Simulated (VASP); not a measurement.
# TaF3 (Pm-3m) in VASP: notebook, part 2 of 2

VASP 6.6.1. The steps go on from the part before.

## Step 3: Single point, r2SCAN+U, collinear spin

POSCAR reads:

```
TaF3
1.0
    3.9012005900      0.0000000000      3.9012005900
    0.0000000000      3.9012005900      3.9012005900
    0.0000000000      0.0000000000      7.8024011800
Ta F
2 6
Direct
    0.0000000000      0.0000000000      0.0000000000
    0.0000000000      0.0000000000      0.5000000000
    0.5000000000      0.0000000000      0.7500000000
    0.0000000000      0.5000000000      0.7500000000
    0.0000000000      0.0000000000      0.2500000000
    0.5000000000      0.0000000000      0.2500000000
    0.0000000000      0.5000000000      0.2500000000
    0.0000000000      0.0000000000      0.7500000000
```

INCAR.step1 reads:

```
SYSTEM = TaF3
  PREC = Accurate
  ENCUT = 660
  ISMEAR = 0
  SIGMA = 0.05
  LREAL = .False.
  LASPH = .True.
  NELM = 200
  ISPIN = 2
  MAGMOM = 0.5 0.5 0 0 0 0 0 0
  NUPDOWN = 1.0
  LMAXMIX = 4
  LDAU = .True.
  LDAUTYPE = 2
  LDAUL = 2 -1
  LDAUU = 1 0
  LDAUJ = 0 0
  NBANDS = 46
  GGA = PE
  ALGO = Normal
  EDIFF = 1E-5
  LWAVE = .True.
  LCHARG = .False.
  GGA_COMPAT = .False.
```

INCAR.step2 reads:

```
SYSTEM = TaF3
  PREC = Accurate
  ENCUT = 660
  EDIFF = 1E-6
  ISMEAR = 0
  SIGMA = 0.05
  LREAL = .False.
  LASPH = .True.
  NELM = 200
  ALGO = Normal
  ISIF = 2
  LWAVE = .False.
  LCHARG = .False.
  ISPIN = 2
  MAGMOM = 0.5 0.5 0 0 0 0 0 0
  LORBIT = 11
  NUPDOWN = 1.0
  LMAXMIX = 4
  LDAU = .True.
  LDAUTYPE = 2
  LDAUL = 2 -1
  LDAUU = 1 0
  LDAUJ = 0 0
  LDAUPRINT = 1
  METAGGA = R2SCAN
  LMIXTAU = .True.
  NBANDS = 46
  ISTART = 1
  GGA_COMPAT = .False.
```

KPOINTS reads:

```
regular mesh
0
Gamma
  5 5 5
  0 0 0
```

Potentials or basis: VASP PAW PBE potentials, release 64 (Ta_pv, F).

Started as:

```sh
cat potpaw_PBE.64/Ta_pv/POTCAR potpaw_PBE.64/F/POTCAR > POTCAR
cp INCAR.step1 INCAR
mpirun -np 1 vasp_std > vasp.out
cp INCAR.step2 INCAR
mpirun -np 1 vasp_std > vasp.out
```

OUTCAR:

```text
SYSTEM = TaF3
   PREC = Accurate
   ENCUT = 660
   EDIFF = 1E-6
   ISMEAR = 0
   LREAL = .False.
   LASPH = .True.
   NELM = 200
   ISIF = 2
   ISPIN = 2
   LORBIT = 11
   NUPDOWN = 1.0
   METAGGA = R2SCAN
   ISTART = 1

 ion  position               nearest neighbor table
   1  0.000  0.000  0.000-   3 1.95   4 1.95   5 1.95   8 1.95   7 1.95   6 1.95
   2  0.000  0.000  0.500-   5 1.95   6 1.95   7 1.95   8 1.95   4 1.95   3 1.95
   3  0.500  0.000  0.750-   2 1.95   1 1.95
   4  0.000  0.500  0.750-   2 1.95   1 1.95
   5  0.000  0.000  0.250-   1 1.95   2 1.95
   6  0.500  0.000  0.250-   1 1.95   2 1.95
   7  0.000  0.500  0.250-   1 1.95   2 1.95
   8  0.000  0.000  0.750-   1 1.95   2 1.95

  LATTYP: Found a face centered cubic cell.
 ALAT       =     7.8024011800

  Lattice vectors:

 A1 = (   3.9012005900,  -3.9012005900,   0.0000000000)
 A2 = (   3.9012005900,   0.0000000000,   3.9012005900)
 A3 = (   0.0000000000,  -3.9012005900,   3.9012005900)

Analysis of symmetry for initial positions (statically):
=====================================================================
 Subroutine PRICEL returns following result:

  LATTYP: Found a simple cubic cell.
 ALAT       =     3.9012005900
[... 12 lines left out ...]
 Subroutine GETGRP returns: Found 48 space group operations
 (whereof 48 operations were pure point group operations)
 out of a pool of 48 trial point group operations.

The static configuration has the point symmetry O_h .

Analysis of symmetry for dynamics (positions and initial velocities):
=====================================================================
 Subroutine PRICEL returns following result:

  LATTYP: Found a simple cubic cell.
 ALAT       =     3.9012005900
[... 12 lines left out ...]
 Subroutine GETGRP returns: Found 48 space group operations
[... 248 lines left out ...]
      3     -34.1450      1.00000
      4     -33.7481      1.00000
      5     -33.7481      1.00000
      6     -33.7481      1.00000
[... 459 lines left out ...]
     43      11.1149      0.00000
     44      12.0353      0.00000
 Fermi energy:         5.2552421013

 spin component 2

 k-point     1 :       0.0000    0.0000    0.0000
  band No.  band energies     occupation
      1     -33.8087      1.00000
      2     -33.8087      1.00000
      3     -33.8087      1.00000
      4     -33.3891      1.00000
      5     -33.3891      1.00000
      6     -33.3890      1.00000
[... 459 lines left out ...]
     43      11.2465      0.00000
     44      12.2302      0.00000
 [bands above 44 left out]

------------------------ aborting loop because EDIFF is reached ----------------------------------------

  FORCE on cell =-STRESS in cart. coord.  units (eV):
  Direction    XX          YY          ZZ          XY          YZ          ZX
  --------------------------------------------------------------------------------------
  -------------------------------------------------------------------------------------
  Total       18.1406038     18.1406038     18.1406038     -0.0000000     -0.0000000     -0.0000000
  in kB      244.7583294    244.7583294    244.7583294     -0.0000000     -0.0000000     -0.0000000
  external PRESSURE =     244.7583294 kB  Pullay stress =       0.0000000 kB

 VOLUME and BASIS-vectors are now :
 -----------------------------------------------------------------------------
  energy-cutoff  :      660.00
  volume of cell :      118.75
      direct lattice vectors                 reciprocal lattice vectors
     3.901200590  0.000000000  3.901200590     0.256331346  0.000000000  0.000000000
     0.000000000  3.901200590  3.901200590     0.000000000  0.256331346  0.000000000
     0.000000000  0.000000000  7.802401180    -0.128165673 -0.128165673  0.128165673

 POSITION                                       TOTAL-FORCE (eV/Angst)
 -----------------------------------------------------------------------------------
      0.00000      0.00000      0.00000         0.000000     -0.000000     -0.000000
      0.00000      0.00000      3.90120         0.000000     -0.000000     -0.000000
      1.95060      0.00000      7.80240         0.000000      0.000000     -0.000000
      0.00000      1.95060      7.80240         0.000000     -0.000000     -0.000000
      0.00000      0.00000      1.95060         0.000000      0.000000      0.000000
      1.95060      0.00000      3.90120         0.000000      0.000000     -0.000000
      0.00000      1.95060      3.90120        -0.000000     -0.000000      0.000000
      0.00000      0.00000      5.85180        -0.000000     -0.000000      0.000000
 -----------------------------------------------------------------------------------
    total drift:                                0.000000      0.000000     -0.000000

  FREE ENERGIE OF THE ION-ELECTRON SYSTEM (eV)
  ---------------------------------------------------
  free  energy   TOTEN  =      -133.1970601673 eV

  energy  without entropy=     -133.1897888071  energy(sigma->0) =     -133.19342449

 total charge

# of ion       s       p       d       tot
------------------------------------------
    1        0.256   6.242   2.560   9.059
    2        0.256   6.242   2.560   9.059
    3        1.740   4.454   0.000   6.194
    4        1.740   4.454   0.000   6.194
    5        1.740   4.454   0.000   6.194
    6        1.740   4.454   0.000   6.194
    7        1.740   4.454   0.000   6.194
    8        1.740   4.454   0.000   6.194
--------------------------------------------------
tot         10.952  39.207   5.120  55.279

 magnetization (x)

# of ion       s       p       d       tot
------------------------------------------
    1       -0.001   0.002   0.436   0.436
    2       -0.001   0.002   0.436   0.436
    3       -0.001   0.008   0.000   0.006
    4       -0.001   0.008   0.000   0.006
    5       -0.001   0.008   0.000   0.006
    6       -0.001   0.008   0.000   0.006
    7       -0.001   0.008   0.000   0.006
    8       -0.001   0.008   0.000   0.006
--------------------------------------------------
tot         -0.011   0.049   0.872   0.910
```

Run time: 22 min. Hardware: 1 thread of AMD EPYC 9755, shared host; peak memory 0.62 GiB.

What came out:

```
Free energy                                           : -133.1971 eV
Pressure                                              : 24.5 GPa
Net moment                                            : 1.00 μB per cell
Site moments                                          : Ta +0.44; F +0.01 μB
Valence electrons inside the program's atomic spheres : Ta 9.06; F 6.19
```

Eigenvalues of the final occupation matrices:
| site | spin | trace | eigenvalues |
| --- | --- | --- | --- |
| site 1 d | 1 | 1.53 | 0.19 0.19 0.38 0.38 0.38 |
| site 1 d | 2 | 1.09 | 0.19 0.19 0.24 0.24 0.24 |
| site 2 d | 1 | 1.53 | 0.19 0.19 0.38 0.38 0.38 |
| site 2 d | 2 | 1.09 | 0.19 0.19 0.24 0.24 0.24 |

Caveat: the cell stands under pressure; the PAW data sets were made with another functional, which shifts forces and pressure a little; spin-orbit coupling is left out, which moves the levels of the heavy elements; the total moment is fixed, so each spin has its own Fermi level and the state may be an excited one.
